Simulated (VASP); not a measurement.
# I (Fmmm) in VASP: notebook

Aim: see how the results for I move with the level of theory and the settings. Levels: LDA, r2SCAN, HSE06, PBE0. Tasks: single point.

Everything below comes from runs of VASP 6.6.1. Logs are shortened: lines on timing, memory, paths and dates and some standing lists are left out, and cuts for length are marked.

## 1. The cell of the first run

The structure is orthorhombic, space group Fmmm (No. 69). The conventional cell has a = 4.384 Å, b = 4.731 Å, c = 7.820 Å, α = 90.00°, β = 90.00°, γ = 90.00°. I (site symmetry mmm) has 4 I at 3.23 Å within 4.2 Å.

## 2. Single point, LDA

INCAR reads:

```
PREC = Accurate
ENCUT = 520
EDIFF = 1E-7
ISMEAR = -1
SIGMA = 0.05
LREAL = F
LASPH = T
NELM = 100
ALGO = Normal
ISIF = 2
LWAVE = F
LCHARG = T
LELF = T
LVHAR = T
NBANDS = 10
```

KPOINTS reads:

```
regular mesh
0
Gamma
  5 5 5
```

POSCAR reads:

```
I
1.0
    0.0000000000      2.3656004428      3.9098401324
    2.1922454667      0.0000000000      3.9098401324
    2.1922454667      2.3656004428      0.0000000000
I
1
Direct
    0.0000000000      0.0000000000      0.0000000000
```

Potentials or basis: VASP PAW LDA potentials, release 64 (I).

Launch:

```
$ cat potpaw_LDA.64/I/POTCAR > POTCAR
$ mpirun -np 1 vasp_std > vasp.out
```

OUTCAR:

```text
PREC = Accurate
   ENCUT = 520
   EDIFF = 1E-7
   ISMEAR = -1
   LREAL = F
   LASPH = T
   NELM = 100
   ISIF = 2

 ion  position               nearest neighbor table
   1  0.000  0.000  0.000-

  LATTYP: Found a face centered orthorhombic cell.
 ALAT       =     4.3844909334
 B/A-ratio  =     1.0790764441
 C/A-ratio  =     1.7834864717

  Lattice vectors:

 A1 = (   0.0000000000,   2.3656004428,   3.9098401324)
 A2 = (   2.1922454667,   0.0000000000,   3.9098401324)
 A3 = (   2.1922454667,   2.3656004428,   0.0000000000)

Analysis of symmetry for initial positions (statically):
=====================================================================
 Subroutine PRICEL returns:
 Original cell was already a primitive cell.

 Routine SETGRP: Setting up the symmetry group for a
 face centered orthorhombic supercell.

 Subroutine GETGRP returns: Found  8 space group operations
 (whereof  8 operations were pure point group operations)
 out of a pool of  8 trial point group operations.

The static configuration has the point symmetry D_2h.

Analysis of symmetry for dynamics (positions and initial velocities):
=====================================================================
 Subroutine PRICEL returns:
 Original cell was already a primitive cell.

 Routine SETGRP: Setting up the symmetry group for a
 face centered orthorhombic supercell.

 Subroutine GETGRP returns: Found  8 space group operations
 (whereof  8 operations were pure point group operations)
 out of a pool of  8 trial point group operations.

The dynamic configuration has the point symmetry D_2h.

 Subroutine INISYM returns: Found  8 space group operations
 (whereof  8 operations are pure point group operations),
 and found     1 'primitive' translations

----------------------------------------------------------------------------------------

                                     Primitive cell

  volume of cell :      40.5527

  direct lattice vectors                    reciprocal lattice vectors
     0.000000000  2.365600443  3.909840132    -0.228076649  0.211362828  0.127882467
     2.192245467  0.000000000  3.909840132     0.228076649 -0.211362828  0.127882467
     2.192245467  2.365600443  0.000000000     0.228076649  0.211362828 -0.127882467

  length of vectors
     4.569782852  4.482498193  3.225214046     0.336224818  0.336224818  0.336224818

  position of ions in fractional coordinates (direct lattice)
     0.000000000  0.000000000  0.000000000

  ion indices of the primitive-cell ions
   primitive index   ion index
                 1           1

----------------------------------------------------------------------------------------

 KPOINTS: regular mesh

Automatic generation of k-mesh.
 Grid dimensions read from file:
 generate k-points for:    5    5    5

 Generating k-lattice:

  Cartesian coordinates                     Fractional coordinates (reciprocal lattice)
    -0.045615330  0.042272566  0.025576493     0.200000000  0.000000000  0.000000000
     0.045615330 -0.042272566  0.025576493     0.000000000  0.200000000  0.000000000
     0.045615330  0.042272566 -0.025576493     0.000000000  0.000000000  0.200000000

  Length of vectors
     0.067244964  0.067244964  0.067244964

  Shift w.r.t. Gamma in fractional coordinates (k-lattice)
     0.000000000  0.000000000  0.000000000

 Subroutine IBZKPT returns following result:
 ===========================================

 Found     27 irreducible k-points:

 Following reciprocal coordinates:
            Coordinates               Weight
  0.000000  0.000000  0.000000      1.000000
  0.200000  0.000000  0.000000      8.000000
  0.400000  0.000000  0.000000      8.000000
  0.200000  0.200000  0.000000      2.000000
  0.400000  0.200000 -0.000000      8.000000
 -0.400000  0.200000 -0.000000      8.000000
[... 16 lines left out ...]
 -0.400000  0.000000  0.400000      4.000000
 -0.400000  0.200000  0.400000      4.000000
 [... further k-points ...]
   k-points           NKPTS =     27   k-points in BZ     NKDIM =     27   number of bands    NBANDS=     10
   number of dos      NEDOS =    301   number of ions     NIONS =      1
   total plane-waves  NPLWV =  31104
   dimension x,y,z NGX =    36 NGY =   36 NGZ =   24
   dimension x,y,z NGXF=    72 NGYF=   72 NGZF=   48
   ions per type =               1
   NGX,Y,Z   is equivalent  to a cutoff of  13.10, 13.35, 12.37 a.u.
   NGXF,Y,Z  is equivalent  to a cutoff of  26.19, 26.70, 24.74 a.u.
 SYSTEM =  unknown system
   PREC   = accura    normal or accurate (medium, high low for compatibility)
   ISTART =      0    job   : 0-new  1-cont  2-samecut
   ICHARG =      2    charge: 1-file 2-atom 10-const
   ISPIN  =      1    spin polarized calculation?
   LNONCOLLINEAR =      F non collinear calculations
   LSORBIT =      F    spin-orbit coupling
   LASPH  =      T    aspherical Exc in radial PAW
   ENCUT  =  520.0 eV  38.22 Ry    6.18 a.u.   8.50  8.33  6.00*2*pi/ulx,y,z
   NELM   =    100;   NELMIN=  2; NELMDL= -5     # of ELM steps
   EDIFF  = 0.1E-06   stopping-criterion for ELM
   LREAL  =      F    real-space projection
   EDIFFG = 0.1E-05   stopping-criterion for IOM
   NSW    =      0    number of steps for IOM
   IBRION =     -1    ionic relax: 0-MD 1-quasi-New 2-CG
   NFREE  =      0    steps in history (QN), initial steepest desc. (CG)
   ISIF   =      2    stress and relaxation
   ISYM   =      2    0-nonsym 1-usesym 2-fastsym
   POTIM  = 0.5000    time-step for ionic-motion
   TEBEG  =    0.0;   TEEND  =   0.0 temperature during run
   PSTRESS=    0.0 pullay stress
   NELECT =       7.0000    total number of electrons
   NUPDOWN=      -1.0000    fix difference up-down
   EMIN   =  10.00;   EMAX   =-10.00  energy-range for DOS
   EFERMI =   0.00;   METHOD = LEGACY
   ISMEAR =    -1;   SIGMA  =   0.05  broadening in eV -4-tet -1-fermi 0-gaus
   EFERMI_NEDOS =   21; number of points for ismear=-14 and -15
   IALGO  =     38    algorithm
   IMIX   =      4    mixing-type and parameters
     AMIX     =   0.40;   BMIX     =  1.00
     AMIX_MAG =   1.60;   BMIX_MAG =  1.00
  volume/ion in A,a.u.               =      40.55       273.66
  Fermi-wavevector in a.u.,A,eV,Ry     =   0.911523  1.722529 11.304731  0.830874
  Thomas-Fermi vector in A             =   2.035812
   LORBIT       =      0    0 simple, 1 ext, 2 COOP (PROOUT), +10 PAW based schemes
   GGA     = CA    functional components
   LHFCALC =     F    Hartree Fock is set to
   AEXX    =    0.0000 exact exchange contribution
   IVDW    =     0    specifies the selected vdW correction
   LEPSILON=     F    determine dielectric tensor
   LRPA    =     F    only Hartree local field effects (RPA)
 non-spin polarized calculation
  energy-cutoff  :      520.00
  volume of cell :       40.55
 maximum number of plane-waves:      1106
 NGX is ok and might be reduce to    36

 number of electron       7.0000000 magnetization

 Free energy of the ion-electron system (eV)
  ---------------------------------------------------
  ext. energy  EPLUGINS =         0.00000000
  ---------------------------------------------------
  free energy    TOTEN  =        -1.94842268 eV

  energy without entropy =       -1.93354818  energy(sigma->0) =       -1.94098543

 E-fermi :   2.5913     XC(G=0):  -8.6048

 val. band max:        2.5766748764   @ k =  -0.4000   0.2000   0.2000
 cond. band min:       2.6077140344   @ k =   0.4000   0.0000   0.2000
 fundamental gap:      0.0310391580
 Fermi energy:         2.5912675989

 k-point     1 :       0.0000    0.0000    0.0000
  band No.  band energies     occupation
      1     -10.5833      2.00000
      2       1.3894      2.00000
      3       4.0918      0.00000
      4       4.3819      0.00000
      5       7.5592      0.00000
      6      10.8758      0.00000
      7      11.4513      0.00000
      8      15.3640      0.00000
      9      15.5136      0.00000
     10      15.6780      0.00000

 k-point     2 :       0.2000    0.0000    0.0000
  band No.  band energies     occupation
      1     -10.1750      2.00000
      2       1.2765      2.00000
      3       1.6547      2.00000
      4       4.4866      0.00000
      5       8.5560      0.00000
      6      11.4226      0.00000
      7      11.6267      0.00000
      8      14.6678      0.00000
      9      15.9838      0.00000
     10      16.8190      0.00000

 k-point     3 :       0.4000    0.0000    0.0000
  band No.  band energies     occupation
      1      -9.3175      2.00000
      2      -1.4240      2.00000
      3       1.5475      2.00000
      4       4.9398      0.00000
      5       8.1875      0.00000
      6      12.2536      0.00000
      7      12.4665      0.00000
      8      15.0926      0.00000
      9      16.4319      0.00000
     10      17.1378      0.00000

 k-point     4 :       0.2000    0.2000    0.0000
  band No.  band energies     occupation
      1     -10.4992      2.00000
      2       0.4471      2.00000
      3       4.0099      0.00000
      4       4.3075      0.00000
      5       9.3615      0.00000
      6      10.6578      0.00000
      7      11.0420      0.00000
      8      16.0616      0.00000
      9      16.3397      0.00000
     10      16.5826      0.00000

 k-point     5 :       0.4000    0.2000   -0.0000
  band No.  band energies     occupation
      1     -10.0477      2.00000
      2       0.1842      2.00000
      3       1.4577      2.00000
      4       4.3783      0.00000
      5      10.5864      0.00000
      6      11.0682      0.00000
      7      13.6235      0.00000
      8      14.5541      0.00000
      9      16.9481      0.00000
     10      17.6073      0.00000

 k-point     6 :      -0.4000    0.2000   -0.0000
  band No.  band energies     occupation
      1      -9.2521      2.00000
      2      -1.4675      2.00000
      3       0.9474      2.00000
      4       4.8909      0.00000
      5       9.2450      0.00000
      6      12.0293      0.00000
      7      13.2275      0.00000
      8      15.2790      0.00000
      9      16.4247      0.00000
     10      17.1031      0.00000
[... 183 lines left out ...]
 k-point    21 :       0.4000   -0.2000    0.2000
  band No.  band energies     occupation
      1      -8.8568      2.00000
      2      -1.1711      2.00000
      3       1.3306      2.00000
      4       2.2570      1.99750
      5       9.9087      0.00000
      6      11.1297      0.00000
      7      13.3318      0.00000
      8      14.9087      0.00000
      9      15.9146      0.00000
     10      18.0164      0.00000

 k-point    22 :       0.4000    0.0000    0.4000
  band No.  band energies     occupation
      1      -8.2228      2.00000
      2      -0.5818      2.00000
      3       0.1260      2.00000
      4       2.7138      0.15887
      5       7.7953      0.00000
      6      10.0269      0.00000
      7      11.8388      0.00000
      8      12.0899      0.00000
      9      15.4449      0.00000
     10      16.8355      0.00000

 k-point    23 :      -0.4000    0.0000    0.4000
  band No.  band energies     occupation
      1      -8.1240      2.00000
      2      -0.7229      2.00000
      3      -0.0901      2.00000
      4       2.3625      1.97962
      5       8.2636      0.00000
      6       9.9305      0.00000
      7      12.1664      0.00000
      8      13.8273      0.00000
      9      15.7473      0.00000
     10      16.0065      0.00000

 k-point    24 :      -0.4000    0.2000    0.4000
  band No.  band energies     occupation
      1      -8.1934      2.00000
      2      -0.5157      2.00000
      3       0.0144      2.00000
      4       2.4840      1.79038
      5       7.9724      0.00000
      6      10.0768      0.00000
      7      10.8212      0.00000
      8      13.5835      0.00000
      9      15.3867      0.00000
     10      19.7036      0.00000

 [... further k-points ...]

------------------------ aborting loop because EDIFF is reached ----------------------------------------

  FORCE on cell =-STRESS in cart. coord.  units (eV):
  Direction    XX          YY          ZZ          XY          YZ          ZX
  --------------------------------------------------------------------------------------
  -------------------------------------------------------------------------------------
  Total       -0.8566091     -0.6338103     -0.2778518     -0.0000000      0.0000000      0.0000000
  in kB      -33.8433763    -25.0409204    -10.9775208     -0.0000000      0.0000000      0.0000000
  external PRESSURE =     -23.2872725 kB  Pullay stress =       0.0000000 kB

 VOLUME and BASIS-vectors are now :
 -----------------------------------------------------------------------------
  energy-cutoff  :      520.00
  volume of cell :       40.55
      direct lattice vectors                 reciprocal lattice vectors
     0.000000000  2.365600443  3.909840132    -0.228076649  0.211362828  0.127882467
     2.192245467  0.000000000  3.909840132     0.228076649 -0.211362828  0.127882467
     2.192245467  2.365600443  0.000000000     0.228076649  0.211362828 -0.127882467

 POSITION                                       TOTAL-FORCE (eV/Angst)
 -----------------------------------------------------------------------------------
      0.00000      0.00000      0.00000         0.000000      0.000000      0.000000
 -----------------------------------------------------------------------------------
    total drift:                                0.000000      0.000000      0.000000

  FREE ENERGIE OF THE ION-ELECTRON SYSTEM (eV)
  ---------------------------------------------------
  free  energy   TOTEN  =        -1.9484226779 eV

  energy  without entropy=       -1.9335481795  energy(sigma->0) =       -1.94098543
```

Run time: 22 s. Hardware: 1 thread of Oxide Virtual Turin-like, shared host; peak memory 0.12 GiB.

Results:

```yaml
Free_energy: -1.9484 eV
Pressure: -2.3 GPa
Band_gap_on_the_k_mesh: zero (an odd number of electrons rules out a gap without spin polarisation)
```

Stress tensor (GPa, compression positive):
```
-3.38  0.00  0.00
 0.00 -2.50  0.00
 0.00  0.00 -1.10
```

Levels at points of the mesh, in eV from the Fermi level:
| k point | band 1 | band 2 | band 3 | band 4 | band 5 | band 6 | band 7 | band 8 | band 9 |
| --- | --- | --- | --- | --- | --- | --- | --- | --- | --- |
| (0.00, 0.00, 0.00) | -13.17 | -1.20 | 1.50 | 1.79 | 4.97 | 8.28 | 8.86 | 12.77 | 12.92 |

Caveat: the k points lie up to 0.42 Å⁻¹ apart, too coarse for converged energies and pressures of a metal; spin-orbit coupling is left out, which moves the levels of the heavy elements; an odd number of electrons without spin polarisation forces a metal; a magnetic or distorted state may lie lower.

[end of part 1 of 3]

The gap in the log of VASP goes by the Fermi energy; the results here count the filled bands.